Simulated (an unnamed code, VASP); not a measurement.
# AlAs: VASP beside the unnamed code

INCAR

```
  PREC = Accurate
  ENCUT = 400
  EDIFF = 1E-6
  ISMEAR = 0
  SIGMA = 0.05
  LREAL = False
  LASPH = True
  NELM = 120
  ALGO = Normal
  ISIF = 2
  LWAVE = False
  LCHARG = True
  LDIPOL = True
  IDIPOL = 3
  DIPOL = 0.5 0.5 0.391
  GGA = PE
  LELF = True
  LVHAR = True
  LVACPOTAV = True
  NBANDS = 51
  GGA_COMPAT = False
  NELMDL = -8
```

The input KPOINTS:

```
regular mesh
0
Gamma
  8 6 1
```

POSCAR

```
AlAs
1.0
    4.0501042478      0.0000000000      0.0000000000
    0.0000000000      5.7277123807      0.0000000000
    0.0000000000      0.0000000000     36.5801820138
Al As
9 9
Direct
    0.0000000000      0.1880692210      0.1828539257
    0.5000000000      0.6068650752      0.2219557974
    0.0000000000      0.1123626918      0.2805823998
    0.5000000000      0.6118451480      0.3349745936
    0.0000000000      0.1132554927      0.3907930249
    0.5000000000      0.6131417882      0.4460774803
    1.0000000000      0.1139942644      0.5011675666
    0.5000000000      0.6153151790      0.5566541136
    0.0000000000      0.0781767225      0.6145862928
    0.5000000000      0.3911589286      0.1630584405
    0.0000000000      0.8582067293      0.2251548531
    0.5000000000      0.3650093819      0.2792035814
    0.0000000000      0.8619862259      0.3356755704
    0.5000000000      0.3632008595      0.3906446197
    1.0000000000      0.8629034172      0.4460371831
    0.5000000000      0.3628552208      0.5015916584
    0.0000000000      0.8630924670      0.5562636032
    0.5000000000      0.3823074955      0.6145254145
```

Input for the unnamed code:

```yaml
crystal:
  lattice:
    - [4.0501042478, 0.0, 0.0]
    - [0.0, 5.7277123808, 0.0]
    - [0.0, 0.0, 36.5801820141]
  atoms:
    - { symbol: Al, position: [0.0, 0.1881745386, 0.1828570534] }
    - { symbol: As, position: [0.5, 0.3912586936, 0.1630597341] }
    - { symbol: Al, position: [0.5, 0.606961312, 0.2219577126] }
    - { symbol: As, position: [0.0, 0.8583003203, 0.2251559863] }
    - { symbol: Al, position: [0.0, 0.1124520438, 0.2805835247] }
    - { symbol: As, position: [0.5, 0.3650992221, 0.2792047302] }
    - { symbol: Al, position: [0.5, 0.611926562, 0.3349765582] }
    - { symbol: As, position: [0.0, 0.8620665935, 0.3356766888] }
    - { symbol: Al, position: [0.0, 0.1133234785, 0.3907944317] }
    - { symbol: As, position: [0.5, 0.3632692485, 0.3906465692] }
    - { symbol: Al, position: [0.5, 0.6131967773, 0.4460795554] }
    - { symbol: As, position: [1.0, 0.8629570985, 0.4460382064] }
    - { symbol: Al, position: [1.0, 0.1140349511, 0.5011686628] }
    - { symbol: As, position: [0.5, 0.3628937826, 0.5015928686] }
    - { symbol: Al, position: [0.5, 0.6153395886, 0.5566560324] }
    - { symbol: As, position: [0.0, 0.8631076064, 0.556262785] }
    - { symbol: Al, position: [0.0, 0.0781869698, 0.614584487] }
    - { symbol: As, position: [0.5, 0.3822983374, 0.6145245062] }
basis:
  ecutwfc: 420
kpoints:
  mp_grid: { grid: [8, 6, 1] }
hamiltonian:
  xc: pbe
  pseudopotentials: { kind: paw, paw: { folder: soft_1 } }
scf:
  occupations: { method: gaussian, width: 0.05 }
  n_extra_bands: 12
  max_iter: 160
output:
  forces: true
  eigenvalues: true
  write_density: true
  write_potential: true
  elf: true
  volumetric_format: npy
efield:
  axis: 3
  dipole_correction: true
```

Alike in both runs: task single point; functional PBE; k mesh 8 × 6 × 1; occupations gaussian, width 0.05 eV; no spin polarisation.

|  | VASP | unnamed code |
| --- | --- | --- |
| version | VASP 6.6.1 | unnamed code |
| potentials or method | VASP PAW PBE potentials, release 64 (Al, As), cutoff 400 eV | scalar-relativistic, plane waves, PAW |
| valence electrons in the cell | 72 | 162 |

|  | VASP | unnamed code | unnamed code less VASP |
| --- | --- | --- | --- |
| gap on the k mesh at the Fermi level (eV) | 0.12 | 0.13 | +0.005 |
| least direct gap on the mesh (eV) | 0.16 | 0.16 | 0.000 |
| rms of the force components (eV/Å) | 0.439 | 0.440 | +0.0009 |

The functional is the same, so the differences come from potentials, cutoffs and numerics. VASP's potentials hold 72 valence electrons a cell and the unnamed code's 162, so a difference there can come from the potentials and not from the codes. The unnamed code's warnings: xc potential rough in thin density.

Run times:

|  | VASP | unnamed code |
| --- | --- | --- |
| wall time | not given | 45 s |
| run on | 1 core | 8 threads |
| processor | Intel Xeon Platinum 8259CL (Skylake/Cascade Lake) | Intel Xeon at 2.7 GHz |
| launch command | `mpirun -np 1 vasp_std > vasp.out` | `dft run input.yaml --threads 8 --pin off --max-ram 24576MiB --backend cpu --events-out ev --progress --plain --runs-dir out` |

Each time is that of a single run on a shared host, so it is rough. A run may also have computed things that aren't shown. The unnamed code was a development build. These times show the scale of the cost.
